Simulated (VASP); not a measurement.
# AcMnSi (P-6m2) in VASP: notebook, part 3 of 3

VASP 6.6.1. The steps go on from the part before.

**5. Relaxation of shape and atoms at fixed volume, PBE, collinear spin, ferromagnetic start (25.00 Å³/atom)**

This run uses another cell than the first one, of 25.00 Å³/atom.

File INCAR:

```
SYSTEM = AcMnSi
PREC = Accurate
ENCUT = 600
EDIFF = 1E-6
ISMEAR = 0
SIGMA = 0.05
LREAL = .FALSE.
LASPH = .TRUE.
NELM = 150
ALGO = Normal
ISIF = 4
LWAVE = .FALSE.
LCHARG = .FALSE.
ISPIN = 2
MAGMOM = 0 3.73 0
LORBIT = 11
LMAXMIX = 6
GGA = PE
IBRION = 2
NSW = 60
EDIFFG = -0.01
```

File KPOINTS:

```
Automatic mesh
0
G
  6 6 4
  0 0 0
```

File POSCAR:

```
AcMnSi
1.0
    4.3474831123     -0.0000000001      0.0000000000
   -2.1737415561      3.7650308178      0.0000000000
    0.0000000000      0.0000000000      4.5827571430
Ac Mn Si
1 1 1
Direct
    0.0000000000      0.0000000000      0.0000000000
    0.6666666667      0.3333333333      0.5000000000
    0.3333333333      0.6666666667      0.5000000000
```

Potentials or basis: VASP PAW PBE potentials, release 64 (Ac, Mn_pv, Si).

Command:

```bash
cat potpaw_PBE.64/Ac/POTCAR potpaw_PBE.64/Mn_pv/POTCAR potpaw_PBE.64/Si/POTCAR > POTCAR
mpirun -np 1 vasp_std > vasp.out
```

OUTCAR:

```text
SYSTEM = AcMnSi
   PREC = Accurate
   ENCUT = 600
   EDIFF = 1E-6
   ISMEAR = 0
   LREAL = .FALSE.
   LASPH = .TRUE.
   NELM = 150
   ISIF = 4
   ISPIN = 2
   LORBIT = 11
   GGA = PE
   IBRION = 2
   NSW = 60
   EDIFFG = -0.01

 ion  position               nearest neighbor table
   1  0.000  0.000  0.000-   2 3.40   3 3.40   2 3.40   3 3.40   3 3.40   3 3.40   2 3.40   2 3.40
                             2 3.40   2 3.40   3 3.40   3 3.40
   2  0.667  0.333  0.500-   3 2.51   3 2.51   3 2.51   1 3.40   1 3.40   1 3.40   1 3.40   1 3.40
                             1 3.40
   3  0.333  0.667  0.500-   2 2.51   2 2.51   2 2.51   1 3.40   1 3.40   1 3.40   1 3.40   1 3.40
                             1 3.40

  LATTYP: Found a hexagonal cell.
 ALAT       =     4.3474831123
 C/A-ratio  =     1.0541172961

  Lattice vectors:

 A1 = (   4.3474831123,  -0.0000000001,   0.0000000000)
 A2 = (  -2.1737415561,   3.7650308178,   0.0000000000)
 A3 = (   0.0000000000,   0.0000000000,   4.5827571430)

Analysis of symmetry for initial positions (statically):
=====================================================================
 Subroutine PRICEL returns:
 Original cell was already a primitive cell.

 Routine SETGRP: Setting up the symmetry group for a
 hexagonal supercell.

 Subroutine GETGRP returns: Found 12 space group operations
 (whereof 12 operations were pure point group operations)
 out of a pool of 24 trial point group operations.

The static configuration has the point symmetry D_3h.

[... 247 lines left out ...]

 number of electron      28.0000002 magnetization       3.5300106

 Free energy of the ion-electron system (eV)
  ---------------------------------------------------
  ext. energy  EPLUGINS =         0.00000000
  ---------------------------------------------------
  free energy    TOTEN  =       -19.29400960 eV

  energy without entropy =      -19.28812604  energy(sigma->0) =      -19.29106782

 E-fermi :   6.7550     XC(G=0): -10.2213

 val. band max:        6.7494081508   @ k =   0.5000   0.0000   0.0000
 cond. band min:       6.7588242479   @ k =   0.1667   0.0000   0.5000
 fundamental gap:      0.0094160971
 Fermi energy:         6.7550114624

 spin component 1

 k-point     1 :       0.0000    0.0000    0.0000
  band No.  band energies     occupation
      1     -43.1945      1.00000
      2     -43.1192      1.00000
      3     -43.1192      1.00000
      4     -28.3071      1.00000
      5      -8.0851      1.00000
      6      -7.8807      1.00000
[... 459 lines left out ...]
      6      -8.2309      1.00000
[... 12 lines left out ...]
     19      10.9646      0.00000
     20      11.0319      0.00000
 Fermi energy:         6.7550114624

 spin component 2

 k-point     1 :       0.0000    0.0000    0.0000
  band No.  band energies     occupation
      1     -39.5381      1.00000
      2     -39.5381      1.00000
      3     -39.5176      1.00000
      4     -28.3212      1.00000
      5      -8.0863      1.00000
      6      -7.9254      1.00000
[... 502 lines left out ...]
  FREE ENERGIE OF THE ION-ELECTRON SYSTEM (eV)
  ---------------------------------------------------
  free  energy   TOTEN  =       -19.2940095985 eV

  energy  without entropy=      -19.2881260417  energy(sigma->0) =      -19.29106782

 reached required accuracy - stopping structural energy minimisation

 total charge

# of ion       s       p       d       f       tot
--------------------------------------------------
    1        2.073   5.557   0.554   0.075   8.259
    2        0.347   6.220   4.982   0.000  11.549
    3        0.764   0.902   0.000   0.000   1.666
--------------------------------------------------
tot          3.185  12.679   5.536   0.075  21.474

 magnetization (x)

# of ion       s       p       d       f       tot
--------------------------------------------------
    1       -0.008   0.009  -0.047   0.006  -0.040
    2        0.045   0.046   3.386   0.000   3.477
    3       -0.006  -0.032   0.000   0.000  -0.038
--------------------------------------------------
tot          0.031   0.023   3.339   0.006   3.400
```

Run time: 2 min. Hardware: 1 thread of AMD EPYC 9R45 (Zen 5), shared host; peak memory 0.28 GiB.

What came out:

* Free energy: -19.2940 eV
* Energy gained by relaxing: 0.1 meV/atom
* Ionic steps: 3
* Pressure after relaxing: -0.7 GPa
* Net moment: 3.53 μB per cell
* Site moments: Ac -0.04; Mn +3.48; Si -0.04 μB
* Valence electrons inside the program's atomic spheres: Ac 8.26; Mn 11.55; Si 1.67

The path:
```tsv
step	energy change (eV)	largest force (eV/Å)	pressure (GPa)	volume (Å³)
1	0.0000	0.0000	-0.59	75.01
2	-0.0002	0.0000	-0.63	75.01
3	-0.0003	0.0000	-0.67	75.01
```

Final structure:
```
Ac Mn Si
1.0
     4.35443    0.00000    0.00000
    -2.17722    3.77105    0.00000
     0.00000    0.00000    4.56814
Ac Mn Si
1 1 1
Direct
  0.00000 0.00000 0.00000
  0.66667 0.33333 0.50000
  0.33333 0.66667 0.50000
```

Levels at points of the mesh, in eV from the Fermi level:
Spin up:
| k point | band 12 | band 13 | band 14 | band 15 | band 16 | band 17 | band 18 | band 19 | band 20 |
| --- | --- | --- | --- | --- | --- | --- | --- | --- | --- |
| (0.00, 0.00, 0.00) | -2.64 | -2.64 | -0.37 | 0.16 | 0.16 | 0.23 | 1.72 | 3.66 | 3.67 |
| (0.50, 0.00, 0.00) | -2.74 | -2.61 | -2.52 | -0.67 | -0.45 | 0.30 | 2.36 | 3.42 | 3.67 |
| (0.00, 0.00, 0.50) | -2.72 | -2.72 | -2.19 | 1.19 | 1.19 | 1.98 | 1.98 | 2.21 | 2.21 |
| (0.50, 0.00, 0.50) | -2.56 | -2.39 | -2.18 | -1.61 | -1.07 | 0.33 | 2.95 | 4.48 | 4.58 |
Spin down:
```csv
k point,band 9,band 10,band 11,band 12,band 13,band 14,band 15,band 16
"(0.00, 0.00, 0.00)",-2.02,-1.94,-1.94,-0.21,0.42,0.42,0.94,1.20
"(0.50, 0.00, 0.00)",-4.05,-1.76,-1.43,-1.07,-0.01,0.05,0.98,1.26
"(0.00, 0.00, 0.50)",-3.93,-2.00,-2.00,-0.20,-0.20,0.47,1.94,1.94
"(0.50, 0.00, 0.50)",-2.93,-2.46,-1.75,-0.02,0.12,0.43,0.52,0.59
```

Caveat: spin-orbit coupling is left out, which moves the levels of the heavy elements.

**6. Single point, PBE, collinear spin, ferromagnetic start**

File INCAR:

```
SYSTEM = AcMnSi
PREC = Accurate
ENCUT = 520
EDIFF = 1E-6
ISMEAR = 0
SIGMA = 0.05
LREAL = .FALSE.
LASPH = .TRUE.
NELM = 150
ALGO = Normal
ISIF = 2
LWAVE = .FALSE.
LCHARG = .FALSE.
ISPIN = 2
MAGMOM = 0 3.72 0
LORBIT = 11
LMAXMIX = 6
GGA = PE
NBANDS = 25
```

KPOINTS is that of step 5.

File POSCAR:

```
AcMnSi
1.0
    4.3570550710     -0.0000000001      0.0000000000
   -2.1785275354      3.7733203772      0.0000000000
    0.0000000000      0.0000000000      4.5928471102
Ac Mn Si
1 1 1
Direct
    0.0000000000      0.0000000000      0.0000000000
    0.6666666667      0.3333333333      0.5000000000
    0.3333333333      0.6666666667      0.5000000000
```

Potentials or basis: VASP PAW PBE potentials, release 64 (Ac, Mn_pv, Si).

Command:

```bash
cat potpaw_PBE.64/Ac/POTCAR potpaw_PBE.64/Mn_pv/POTCAR potpaw_PBE.64/Si/POTCAR > POTCAR
mpirun -np 1 vasp_std > vasp.out
```

It took 57 s on 1 thread of AMD EPYC 9R45 (Zen 5), shared host; peak memory 0.23 GiB.

It converged, with:

```
Free energy                                           : -19.2915 eV
Pressure                                              : -1.0 GPa
Net moment                                            : 3.53 μB per cell
Site moments                                          : Ac -0.04; Mn +3.49; Si -0.04 μB
Valence electrons inside the program's atomic spheres : Ac 8.25; Mn 11.54; Si 1.66
```

Stress tensor (GPa, compression positive):
```
-0.91  0.00  0.00
 0.00 -0.91  0.00
 0.00  0.00 -1.16
```

Levels at points of the mesh, in eV from the Fermi level:
Spin up:
| k point | band 13 | band 14 | band 15 | band 16 | band 17 | band 18 | band 19 | band 20 |
| --- | --- | --- | --- | --- | --- | --- | --- | --- |
| (0.00, 0.00, 0.00) | -2.65 | -0.41 | 0.17 | 0.17 | 0.22 | 1.69 | 3.64 | 3.64 |
| (0.50, 0.00, 0.00) | -2.61 | -2.53 | -0.69 | -0.46 | 0.30 | 2.32 | 3.39 | 3.64 |
| (0.00, 0.00, 0.50) | -2.73 | -2.21 | 1.20 | 1.20 | 1.98 | 1.98 | 2.19 | 2.19 |
| (0.50, 0.00, 0.50) | -2.40 | -2.20 | -1.60 | -1.07 | 0.31 | 2.93 | 4.40 | 4.56 |
Spin down:
```
           k point  band 9  band 10  band 11  band 12  band 13  band 14  band 15  band 16
(0.00, 0.00, 0.00)   -2.02    -1.92    -1.92    -0.24     0.42     0.42     0.94     1.20
(0.50, 0.00, 0.00)   -4.05    -1.77    -1.43    -1.07     0.00     0.05     0.98     1.24
(0.00, 0.00, 0.50)   -3.93    -1.98    -1.98    -0.18    -0.18     0.46     1.95     1.95
(0.50, 0.00, 0.50)   -2.94    -2.46    -1.74    -0.03     0.09     0.44     0.52     0.58
```

Caveat: spin-orbit coupling is left out, which moves the levels of the heavy elements.

**7. The runs side by side**

```csv
task,cell,k mesh,cutoff (eV),gap on the mesh (eV),pressure (GPa),moment (μB)
single point,"a = 4.326, b = 4.326, c = 4.659 Å, angles 90.0, 90.0, 120.0°, 3 atoms",6 × 6 × 4,520,none,-0.7,3.54
single point,"a = 4.354, b = 4.354, c = 4.522 Å, angles 90.0, 90.0, 120.0°, 3 atoms",10 × 10 × 8,520,none,0.1,3.67
single point,"a = 4.352, b = 4.352, c = 4.572 Å, angles 90.0, 90.0, 120.0°, 3 atoms",6 × 6 × 4,520,none,-0.6,3.53
relaxation of shape and atoms at fixed volume,"relaxed from a = 4.347, b = 4.347, c = 4.583 Å, angles 90.0, 90.0, 120.0°, 3 atoms",6 × 6 × 4,600,none,-0.7,3.53
single point,"a = 4.357, b = 4.357, c = 4.593 Å, angles 90.0, 90.0, 120.0°, 3 atoms",6 × 6 × 4,520,none,-1.0,3.53
```

Alike in all rows: level PBE; potentials or basis VASP PAW PBE potentials, release 64 (Ac, Mn_pv, Si); spin collinear, ferromagnetic start; smearing gaussian 0.05 eV.

Caveats: spin-orbit coupling is left out, which moves the levels of the heavy elements.

Total energies depend on the potentials used, so only differences within one code and one set of settings carry meaning.

The gap in the log of VASP goes by the Fermi energy; the results here count the filled bands.